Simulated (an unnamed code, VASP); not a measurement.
# One calculation of Al3GaN4, two programs

File POSCAR:

```
Al3GaN4
1.0
    4.2692001729      0.0000000000      0.0000000000
    0.0000000000      4.2692001729      0.0000000000
    0.0000000000      0.0000000000      4.2692001729
Al Ga N
3 1 4
Direct
    0.5000000000      0.5000000000      0.0000000000
    0.5000000000      0.0000000000      0.5000000000
    0.0000000000      0.5000000000      0.5000000000
    0.0000000000      0.0000000000      0.0000000000
    0.7443164443      0.7443164443      0.2556835557
    0.7443164443      0.2556835557      0.7443164443
    0.2556835557      0.7443164443      0.7443164443
    0.2556835557      0.2556835557      0.2556835557
```

INCAR.step1

```
SYSTEM = Al3GaN4
PREC = Accurate
ENCUT = 520
ISMEAR = 0
SIGMA = 0.02
LREAL = .FALSE.
LASPH = .TRUE.
NELM = 100
NBANDS = 31
GGA = PE
ALGO = Normal
EDIFF = 1E-4
LWAVE = .TRUE.
LCHARG = .FALSE.
```

INCAR.step2

```
SYSTEM = Al3GaN4
PREC = Accurate
ENCUT = 520
EDIFF = 1E-6
ISMEAR = 0
SIGMA = 0.02
LREAL = .FALSE.
LASPH = .TRUE.
NELM = 100
ALGO = Normal
ISIF = 2
LWAVE = .FALSE.
LCHARG = .TRUE.
METAGGA = R2SCAN
LMIXTAU = .TRUE.
LELF = .TRUE.
LVHAR = .TRUE.
NBANDS = 31
ISTART = 1
```

Contents of KPOINTS:

```
Automatic mesh
0
G
  6 6 6
  0 0 0
```

Input for the unnamed code:

```yaml
crystal:
  lattice:
    - [4.2692001729, 0.0, 0.0]
    - [0.0, 4.2692001729, 0.0]
    - [0.0, 0.0, 4.2692001729]
  atoms:
    - { symbol: Al, position: [0.5, 0.5, 0.0] }
    - { symbol: Al, position: [0.5, 0.0, 0.5] }
    - { symbol: Al, position: [0.0, 0.5, 0.5] }
    - { symbol: Ga, position: [0.0, 0.0, 0.0] }
    - { symbol: "N", position: [0.7443164443, 0.7443164443, 0.2556835557] }
    - { symbol: "N", position: [0.7443164443, 0.2556835557, 0.7443164443] }
    - { symbol: "N", position: [0.2556835557, 0.7443164443, 0.7443164443] }
    - { symbol: "N", position: [0.2556835557, 0.2556835557, 0.2556835557] }
basis:
  ecutwfc: 500
kpoints:
  mp_grid: { grid: [6, 6, 6] }
  band_path: { path: [VBM, CBM], npoints: 2 }
hamiltonian:
  xc: r2scan
scf:
  occupations: { method: gaussian, width: 0.02 }
output:
  forces: true
  stress: true
  eigenvalues: true
checkpoint:
  read: start.run
  write: ck
  compress: false
  write_wavefunctions: false
  write_every: 100000
```

Alike in both runs: task single point; functional r2SCAN; k mesh 6 × 6 × 6; occupations gaussian, width 0.02 eV; no spin polarisation.

|  | VASP | unnamed code |
| --- | --- | --- |
| version | VASP 6.6.1 | unnamed code |
| potentials or method | VASP PAW PBE potentials, release 64 (Al, Ga_d, N) | scalar-relativistic, plane waves, PAW |
| plane-wave cutoff (eV) | 520 | 500 |
| valence electrons in the cell | 42 | 42 |

|  | VASP | unnamed code | unnamed code less VASP |
| --- | --- | --- | --- |
| gap on the k mesh at the Fermi level (eV) | 4.08 | 4.09 | +0.008 |
| least direct gap on the mesh (eV) | 4.09 | 4.10 | +0.007 |
| pressure (GPa) | 22.8 | 22.6 | -0.15 |
| rms of the force components (eV/Å) | 0.034 | 0.000 | -0.0342 |

VASP's potentials were made for PBE, not for r2SCAN. Atom by atom the forces differ by 0.034 eV/Å (rms over components). With one functional, cell and mesh, what is left measures potentials, basis and numerics.

Time and hardware:

- unnamed code: 12 s of wall time on 2 threads of an Intel Xeon Platinum 8488C (Sapphire Rapids), started by `dft run input.yaml --threads 2 --pin off --max-ram 5120MiB --backend cpu --events-out ev --progress --plain --runs-dir out`.

Each time is that of a single run on a host shared with other jobs, which can slow it. A time includes anything else that the run computed. The unnamed code was a development build.
